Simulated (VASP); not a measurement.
# HfBF (P-6m2) in VASP: a series of runs

Runs on HfBF. Level: PBE. Tasks: single point, relaxation of cell and atoms.

Everything below comes from runs of VASP 6.6.1. Logs are shortened: lines on timing, memory, paths and dates and some standing lists are left out, and cuts for length are marked.

## Step 1: The cell of the first run

Symmetry: P-6m2, No. 187, hexagonal system. Conventional cell: a = 3.993 Å, b = 3.993 Å, c = 3.761 Å, α = 90.00°, β = 90.00°, γ = 120.00°. Hf (site symmetry -6m2) has 3 F at 2.31 Å and 6 B at 2.97 Å within 3.0 Å. Within 2.5 Å of B (site symmetry -6m2) lie 2 F at 1.88 Å. Within 2.5 Å of F (site symmetry -6m2) lie 2 B at 1.88 Å and 3 Hf at 2.31 Å.

The cell was generated, and may not be a known phase.

## Step 2: Single point, PBE

INCAR reads:

```
SYSTEM = HfBF
  ALGO = Normal
  EDIFF = 1E-6
  ENCUT = 600
  GGA = PE
  GGA_COMPAT = .FALSE.
  ISIF = 2
  ISMEAR = 0
  LASPH = .TRUE.
  LCHARG = .FALSE.
  LREAL = .FALSE.
  LWAVE = .FALSE.
  NBANDS = 17
  NELM = 120
  PREC = Accurate
  SIGMA = 0.1
```

KPOINTS reads:

```
k-points
0
G
  6 6 4
  0 0 0
```

POSCAR reads:

```
HfBF
1.0
    3.9926012300      0.0000000000      0.0000000000
   -1.9963006200      3.4576940900      0.0000000000
    0.0000000000      0.0000000000      3.7609921200
Hf B F
1 1 1
Direct
    0.0000000000      0.0000000000      0.5000000000
    0.6666666700      0.3333333300      0.0000000000
    0.6666666700      0.3333333300      0.5000000000
```

Potentials or basis: VASP PAW PBE potentials, release 64 (Hf_pv, B, F).

The run is started by

```
cat potpaw_PBE.64/Hf_pv/POTCAR potpaw_PBE.64/B/POTCAR potpaw_PBE.64/F/POTCAR > POTCAR
mpirun -np 1 vasp_std > vasp.out
```

OUTCAR:

```text
SYSTEM = HfBF
   EDIFF = 1E-6
   ENCUT = 600
   GGA = PE
   ISIF = 2
   ISMEAR = 0
   LASPH = .TRUE.
   LREAL = .FALSE.
   NELM = 120
   PREC = Accurate

 ion  position               nearest neighbor table
   1  0.000  0.000  0.500-   3 2.31   3 2.31   3 2.31   2 2.97   2 2.97   2 2.97   2 2.97   2 2.97
                             2 2.97
   2  0.667  0.333  0.000-   3 1.88   3 1.88   1 2.97   1 2.97   1 2.97   1 2.97   1 2.97   1 2.97

   3  0.667  0.333  0.500-   2 1.88   2 1.88   1 2.31   1 2.31   1 2.31

  LATTYP: Found a hexagonal cell.
 ALAT       =     3.9926012300
 C/A-ratio  =     0.9419904226

  Lattice vectors:

 A1 = (   3.9926012300,   0.0000000000,   0.0000000000)
 A2 = (  -1.9963006200,   3.4576940900,   0.0000000000)
 A3 = (   0.0000000000,   0.0000000000,   3.7609921200)

Analysis of symmetry for initial positions (statically):
=====================================================================
 Subroutine PRICEL returns:
 Original cell was already a primitive cell.

 Routine SETGRP: Setting up the symmetry group for a
 hexagonal supercell.

 Subroutine GETGRP returns: Found 12 space group operations
 (whereof 12 operations were pure point group operations)
 out of a pool of 24 trial point group operations.

The static configuration has the point symmetry D_3h.

Analysis of symmetry for dynamics (positions and initial velocities):
=====================================================================
 Subroutine PRICEL returns:
 Original cell was already a primitive cell.

 Routine SETGRP: Setting up the symmetry group for a
 hexagonal supercell.

 Subroutine GETGRP returns: Found 12 space group operations
 (whereof 12 operations were pure point group operations)
 out of a pool of 24 trial point group operations.

The dynamic configuration has the point symmetry D_3h.

 Subroutine INISYM returns: Found 12 space group operations
 (whereof 12 operations are pure point group operations),
 and found     1 'primitive' translations

----------------------------------------------------------------------------------------

                                     Primitive cell

  volume of cell :      51.9212

  direct lattice vectors                    reciprocal lattice vectors
     3.992601230  0.000000000  0.000000000     0.250463280  0.144605043  0.000000000
    -1.996300620  3.457694090  0.000000000     0.000000000  0.289210085  0.000000000
     0.000000000  0.000000000  3.760992120     0.000000000  0.000000000  0.265887289

  length of vectors
     3.992601230  3.992601230  3.760992120     0.289210085  0.289210085  0.265887289

  position of ions in fractional coordinates (direct lattice)
     0.000000000  0.000000000  0.500000000
     0.666666670  0.333333330  0.000000000
     0.666666670  0.333333330  0.500000000

  ion indices of the primitive-cell ions
   primitive index   ion index
                 1           1
                 2           2
                 3           3

----------------------------------------------------------------------------------------

 KPOINTS: k-points

Automatic generation of k-mesh.
 Grid dimensions read from file:
 generate k-points for:    6    6    4

 Generating k-lattice:

  Cartesian coordinates                     Fractional coordinates (reciprocal lattice)
     0.041743880  0.024100840  0.000000000     0.166666667  0.000000000  0.000000000
     0.000000000  0.048201681  0.000000000     0.000000000  0.166666667  0.000000000
     0.000000000  0.000000000  0.066471822     0.000000000  0.000000000  0.250000000

  Length of vectors
     0.048201681  0.048201681  0.066471822

  Shift w.r.t. Gamma in fractional coordinates (k-lattice)
     0.000000000  0.000000000  0.000000000

 Subroutine IBZKPT returns following result:
 ===========================================

 Found     21 irreducible k-points:

 Following reciprocal coordinates:
            Coordinates               Weight
  0.000000  0.000000  0.000000      1.000000
  0.166667 -0.000000  0.000000      6.000000
  0.333333 -0.000000  0.000000      6.000000
  0.500000  0.000000  0.000000      3.000000
  0.166667  0.166667  0.000000      6.000000
  0.333333  0.166667  0.000000     12.000000
[... 13 lines left out ...]
  0.333333  0.166667  0.500000     12.000000
  0.333333  0.333333  0.500000      2.000000
   k-points           NKPTS =     21   k-points in BZ     NKDIM =     21   number of bands    NBANDS=     17
   number of dos      NEDOS =    301   number of ions     NIONS =      3
   total plane-waves  NPLWV =  30720
   dimension x,y,z NGX =    32 NGY =   32 NGZ =   30
   dimension x,y,z NGXF=    64 NGYF=   64 NGZF=   60
   ions per type =               1   1   1
   NGX,Y,Z   is equivalent  to a cutoff of  13.32, 13.32, 13.26 a.u.
   NGXF,Y,Z  is equivalent  to a cutoff of  26.65, 26.65, 26.52 a.u.
 SYSTEM =  HfBF
   PREC   = accura    normal or accurate (medium, high low for compatibility)
   ISTART =      0    job   : 0-new  1-cont  2-samecut
   ICHARG =      2    charge: 1-file 2-atom 10-const
   ISPIN  =      1    spin polarized calculation?
   LNONCOLLINEAR =      F non collinear calculations
   LSORBIT =      F    spin-orbit coupling
   LASPH  =      T    aspherical Exc in radial PAW
   ENCUT  =  600.0 eV  44.10 Ry    6.64 a.u.   7.97  7.97  7.51*2*pi/ulx,y,z
   NELM   =    120;   NELMIN=  2; NELMDL= -5     # of ELM steps
   EDIFF  = 0.1E-05   stopping-criterion for ELM
   LREAL  =      F    real-space projection
   EDIFFG = 0.1E-04   stopping-criterion for IOM
   NSW    =      0    number of steps for IOM
   IBRION =     -1    ionic relax: 0-MD 1-quasi-New 2-CG
   NFREE  =      0    steps in history (QN), initial steepest desc. (CG)
   ISIF   =      2    stress and relaxation
   ISYM   =      2    0-nonsym 1-usesym 2-fastsym
   POTIM  = 0.5000    time-step for ionic-motion
   TEBEG  =    0.0;   TEEND  =   0.0 temperature during run
   PSTRESS=    0.0 pullay stress
   NELECT =      20.0000    total number of electrons
   NUPDOWN=      -1.0000    fix difference up-down
   EMIN   =  10.00;   EMAX   =-10.00  energy-range for DOS
   EFERMI =   0.00;   METHOD = LEGACY
   ISMEAR =     0;   SIGMA  =   0.10  broadening in eV -4-tet -1-fermi 0-gaus
   EFERMI_NEDOS =   21; number of points for ismear=-14 and -15
   IALGO  =     38    algorithm
   IMIX   =      4    mixing-type and parameters
     AMIX     =   0.40;   BMIX     =  1.00
     AMIX_MAG =   1.60;   BMIX_MAG =  1.00
  volume/ion in A,a.u.               =      17.31       116.79
  Fermi-wavevector in a.u.,A,eV,Ry     =   1.191159  2.250965 19.304769  1.418861
  Thomas-Fermi vector in A             =   2.327227
   LORBIT       =      0    0 simple, 1 ext, 2 COOP (PROOUT), +10 PAW based schemes
   GGA     = PE    functional components
   LHFCALC =     F    Hartree Fock is set to
   AEXX    =    0.0000 exact exchange contribution
   IVDW    =     0    specifies the selected vdW correction
   LEPSILON=     F    determine dielectric tensor
   LRPA    =     F    only Hartree local field effects (RPA)
 non-spin polarized calculation
 Gauss-broadening in eV      SIGMA  =   0.10
  energy-cutoff  :      600.00
  volume of cell :       51.92
 maximum number of plane-waves:      1747
 NGX is ok and might be reduce to    32
   NGX = 15   NGY = 15   NGZ = 15

 number of electron      19.9999996 magnetization

 Free energy of the ion-electron system (eV)
  ---------------------------------------------------
  ext. energy  EPLUGINS =         0.00000000
  ---------------------------------------------------
  free energy    TOTEN  =       -16.95631780 eV

  energy without entropy =      -16.93315772  energy(sigma->0) =      -16.94473776

 E-fermi :   3.4270     XC(G=0):  -9.8828

 val. band max:        3.4087833752   @ k =   0.0000   0.0000   0.0000
 cond. band min:       3.4313036779   @ k =   0.1667   0.1667   0.5000
 fundamental gap:      0.0225203027
 Fermi energy:         3.4270262742

 k-point     1 :       0.0000    0.0000    0.0000
  band No.  band energies     occupation
      1     -29.2339      2.00000
      2     -29.2339      2.00000
      3     -28.7751      2.00000
      4     -24.2412      2.00000
      5      -6.6204      2.00000
      6      -6.1320      2.00000
[... 9 lines left out ...]
     16       6.7677      0.00000
     17       8.7079      0.00000

 k-point     2 :       0.1667   -0.0000    0.0000
  band No.  band energies     occupation
      1     -29.2817      2.00000
      2     -29.2385      2.00000
      3     -28.7734      2.00000
      4     -24.1733      2.00000
      5      -6.6419      2.00000
      6      -6.2124      2.00000
[... 9 lines left out ...]
     16       7.2347      0.00000
     17       9.0926      0.00000

 k-point     3 :       0.3333   -0.0000    0.0000
  band No.  band energies     occupation
      1     -29.3737      2.00000
      2     -29.2477      2.00000
      3     -28.7700      2.00000
      4     -24.0416      2.00000
      5      -6.6841      2.00000
      6      -6.2984      2.00000
[... 9 lines left out ...]
     16       7.9878      0.00000
     17       9.8860      0.00000

 k-point     4 :       0.5000    0.0000    0.0000
  band No.  band energies     occupation
      1     -29.4180      2.00000
      2     -29.2523      2.00000
      3     -28.7684      2.00000
      4     -23.9776      2.00000
      5      -6.7048      2.00000
      6      -6.3108      2.00000
[... 9 lines left out ...]
     16       8.4712      0.00000
     17      10.2806      0.00000
[... 283 lines left out ...]
      1     -29.3409      2.00000
      2     -29.2442      2.00000
      3     -28.8301      2.00000
      4     -24.0661      2.00000
      5      -7.4448      2.00000
      6      -6.0949      2.00000
[... 9 lines left out ...]
     16       7.8018      0.00000
     17       8.7718      0.00000

 k-point    20 :       0.3333    0.1667    0.5000
  band No.  band energies     occupation
      1     -29.4012      2.00000
      2     -29.2571      2.00000
      3     -28.8269      2.00000
      4     -23.9708      2.00000
      5      -7.4454      2.00000
      6      -6.0997      2.00000
[... 9 lines left out ...]
     16       7.9751      0.00000
     17       8.4292      0.00000

 k-point    21 :       0.3333    0.3333    0.5000
  band No.  band energies     occupation
      1     -29.4121      2.00000
      2     -29.2707      2.00000
      3     -28.8259      2.00000
      4     -23.9388      2.00000
      5      -7.4437      2.00000
      6      -6.0867      2.00000
[... 9 lines left out ...]
     16       7.7735      0.00000
     17       8.6212      0.00000

------------------------ aborting loop because EDIFF is reached ----------------------------------------

  FORCE on cell =-STRESS in cart. coord.  units (eV):
  Direction    XX          YY          ZZ          XY          YZ          ZX
  --------------------------------------------------------------------------------------
  -------------------------------------------------------------------------------------
  Total       -3.9663395     -3.9663395     -3.3155192      0.0000000      0.0000000      0.0000000
  in kB     -122.3927071   -122.3927069   -102.3097917      0.0000002      0.0000000      0.0000000
  external PRESSURE =    -115.6984019 kB  Pullay stress =       0.0000000 kB

 VOLUME and BASIS-vectors are now :
 -----------------------------------------------------------------------------
  energy-cutoff  :      600.00
  volume of cell :       51.92
      direct lattice vectors                 reciprocal lattice vectors
     3.992601230  0.000000000  0.000000000     0.250463280  0.144605043  0.000000000
    -1.996300620  3.457694090  0.000000000     0.000000000  0.289210085  0.000000000
     0.000000000  0.000000000  3.760992120     0.000000000  0.000000000  0.265887289

 POSITION                                       TOTAL-FORCE (eV/Angst)
 -----------------------------------------------------------------------------------
      0.00000      0.00000      1.88050         0.000000      0.000000      0.000000
      1.99630      1.15256      0.00000        -0.000000      0.000000      0.000000
      1.99630      1.15256      1.88050        -0.000000      0.000000      0.000000
 -----------------------------------------------------------------------------------
    total drift:                               -0.000040      0.000023     -0.000000

  FREE ENERGIE OF THE ION-ELECTRON SYSTEM (eV)
  ---------------------------------------------------
  free  energy   TOTEN  =       -16.9563177973 eV

  energy  without entropy=      -16.9331577179  energy(sigma->0) =      -16.94473776
```

Run time: 24 s. Hardware: 1 thread of Intel Xeon 8481C, shared host; peak memory 0.19 GiB.

Results:

| Item | Value |
| --- | --- |
| Free energy | -16.9563 eV |
| Pressure | -11.6 GPa |
| Band gap on the k mesh | zero (bands 10 and 11 overlap by 2.01 eV) |

Caveat: the k points lie up to 0.42 Å⁻¹ apart, too coarse for converged energies and pressures of a metal; spin-orbit coupling is left out, which moves the levels of the heavy elements.

## Step 3: Relaxation of cell and atoms, PBE

INCAR reads:

```
SYSTEM = HfBF
PREC     = Accurate       ! precision mode
ENCUT    = 600            ! plane-wave cutoff, eV
EDIFF    = 1E-7           ! SCF threshold, eV
ISMEAR   = 0              ! smearing method
SIGMA    = 0.1            ! smearing width, eV
LREAL    = .FALSE.        ! projectors in reciprocal space
LASPH    = .TRUE.         ! aspherical terms in the spheres
NELM     = 120            ! most SCF steps
ALGO     = Normal         ! electronic algorithm
ISIF     = 3              ! what is computed and relaxed
LWAVE    = .FALSE.        ! write WAVECAR
LCHARG   = .FALSE.        ! write CHGCAR
GGA      = PE             ! functional
IBRION   = 2              ! ionic algorithm
NSW      = 90             ! ionic steps
EDIFFG   = -0.04          ! ionic threshold
GGA_COMPAT= .FALSE.      
NELMIN   = 4
```

KPOINTS reads:

```
regular mesh
0
G
  6 6 4
  0 0 0
```

POSCAR is that of step 2.

Potentials or basis: VASP PAW PBE potentials, release 64 (Hf_pv, B, F).

The run is started by

```
cat potpaw_PBE.64/Hf_pv/POTCAR potpaw_PBE.64/B/POTCAR potpaw_PBE.64/F/POTCAR > POTCAR
mpirun -np 1 vasp_std > vasp.out
```

OUTCAR:

```text
SYSTEM = HfBF
   PREC = Accurate
   ENCUT = 600
   EDIFF = 1E-7
   ISMEAR = 0
   LREAL = .FALSE.
   LASPH = .TRUE.
   NELM = 120
   ISIF = 3
   GGA = PE
   IBRION = 2
   NSW = 90
   EDIFFG = -0.04
   NELMIN = 4

 ion  position               nearest neighbor table
   1  0.000  0.000  0.500-   3 2.31   3 2.31   3 2.31   2 2.97   2 2.97   2 2.97   2 2.97   2 2.97
                             2 2.97
   2  0.667  0.333  0.000-   3 1.88   3 1.88   1 2.97   1 2.97   1 2.97   1 2.97   1 2.97   1 2.97

   3  0.667  0.333  0.500-   2 1.88   2 1.88   1 2.31   1 2.31   1 2.31

  LATTYP: Found a hexagonal cell.
 ALAT       =     3.9926012300
 C/A-ratio  =     0.9419904226

  Lattice vectors:

 A1 = (   3.9926012300,   0.0000000000,   0.0000000000)
 A2 = (  -1.9963006200,   3.4576940900,   0.0000000000)
 A3 = (   0.0000000000,   0.0000000000,   3.7609921200)

Analysis of symmetry for initial positions (statically):
=====================================================================
 Subroutine PRICEL returns:
 Original cell was already a primitive cell.

 Routine SETGRP: Setting up the symmetry group for a
 hexagonal supercell.

 Subroutine GETGRP returns: Found 12 space group operations
 (whereof 12 operations were pure point group operations)
 out of a pool of 24 trial point group operations.

[... 131 lines left out ...]
     AMIX     =   0.40;   BMIX     =  1.00
     AMIX_MAG =   1.60;   BMIX_MAG =  1.00
  volume/ion in A,a.u.               =      17.31       116.79
  Fermi-wavevector in a.u.,A,eV,Ry     =   1.191159  2.250965 19.304769  1.418861
  Thomas-Fermi vector in A             =   2.327227
   LORBIT       =      0    0 simple, 1 ext, 2 COOP (PROOUT), +10 PAW based schemes
   GGA     = PE    functional components
   LHFCALC =     F    Hartree Fock is set to
   AEXX    =    0.0000 exact exchange contribution
   IVDW    =     0    specifies the selected vdW correction
   LEPSILON=     F    determine dielectric tensor
   LRPA    =     F    only Hartree local field effects (RPA)
 conjugate gradient relaxation of ions
 non-spin polarized calculation
 Gauss-broadening in eV      SIGMA  =   0.10
  energy-cutoff  :      600.00
  volume of cell :       51.92
 maximum number of plane-waves:      1747
 NGX is ok and might be reduce to    32
   NGX = 15   NGY = 15   NGZ = 15

--------------------------------------- Ionic step        1  -------------------------------------------

 number of electron      19.9999996 magnetization

 Free energy of the ion-electron system (eV)
  ---------------------------------------------------
  ext. energy  EPLUGINS =         0.00000000
  ---------------------------------------------------
  free energy    TOTEN  =       -16.95631782 eV

  energy without entropy =      -16.93315911  energy(sigma->0) =      -16.94473846

 E-fermi :   3.4271     XC(G=0):  -9.8828

 val. band max:        3.4088079113   @ k =   0.0000   0.0000   0.0000
 cond. band min:       3.4312928059   @ k =   0.1667   0.1667   0.5000
 fundamental gap:      0.0224848946
 Fermi energy:         3.4270501570
[... 792 lines left out ...]
--------------------------------------- Ionic step        3  -------------------------------------------

 number of electron      19.9999999 magnetization

 Free energy of the ion-electron system (eV)
  ---------------------------------------------------
  ext. energy  EPLUGINS =         0.00000000
  ---------------------------------------------------
  free energy    TOTEN  =       -17.27769995 eV

  energy without entropy =      -17.25914821  energy(sigma->0) =      -17.26842408

 E-fermi :   4.5048     XC(G=0): -10.5725

 val. band max:        4.4639011390   @ k =   0.1667   0.1667   0.0000
 cond. band min:       4.5088307316   @ k =   0.3333   0.1667   0.2500
 fundamental gap:      0.0449295926
 Fermi energy:         4.5047558728
[... 385 lines left out ...]
  FREE ENERGIE OF THE ION-ELECTRON SYSTEM (eV)
  ---------------------------------------------------
  free  energy   TOTEN  =       -17.2776999547 eV

  energy  without entropy=      -17.2591482070  energy(sigma->0) =      -17.26842408

 reached required accuracy - stopping structural energy minimisation
```

It took 60 s on 1 thread of Intel Xeon 8481C, shared host; peak memory 0.2 GiB.

What came out:

```yaml
Free_energy: -17.2777 eV
Relaxed_volume: 14.78 Å³/atom
Relaxed_cell: a = 3.776 Å, b = 3.776 Å, c = 3.591 Å, α = 90.00°, β = 90.00°, γ = 120.00°
Space_group_after_relaxing_to_0.1_Å: P-6m2 (No. 187)
Energy_gained_by_relaxing: 107.1 meV/atom
Ionic_steps: 3
Pressure_after_relaxing: 0.0 GPa
Band_gap_on_the_k_mesh: zero (bands 10 and 11 overlap by 2.38 eV)
```

Stress tensor (GPa, compression positive):
```
 0.26  0.00  0.00
 0.00  0.26  0.00
 0.00  0.00 -0.40
```

Step by step:
| step | energy change (eV) | largest force (eV/Å) | pressure (GPa) | volume (Å³) |
| --- | --- | --- | --- | --- |
| 1 | 0.0000 | 0.0000 | -11.57 | 51.92 |
| 2 | -0.3080 | 0.0000 | 3.37 | 43.08 |
| 3 | -0.3214 | 0.0000 | 0.04 | 44.35 |

Final structure:
```
Hf B F
1.0
     3.77638    0.00000    0.00000
    -1.88819    3.27044    0.00000
     0.00000    0.00000    3.59076
Hf B F
1 1 1
Cartesian
  0.0000 0.0000 1.7954
  1.8882 1.0901 3.5908
  1.8882 1.0901 1.7954
```

Caveat: the k points lie up to 0.44 Å⁻¹ apart in the final cell, too coarse for converged energies and pressures of a metal; spin-orbit coupling is left out, which moves the levels of the heavy elements.

The gap in the log of VASP goes by the Fermi energy; the results here count the filled bands.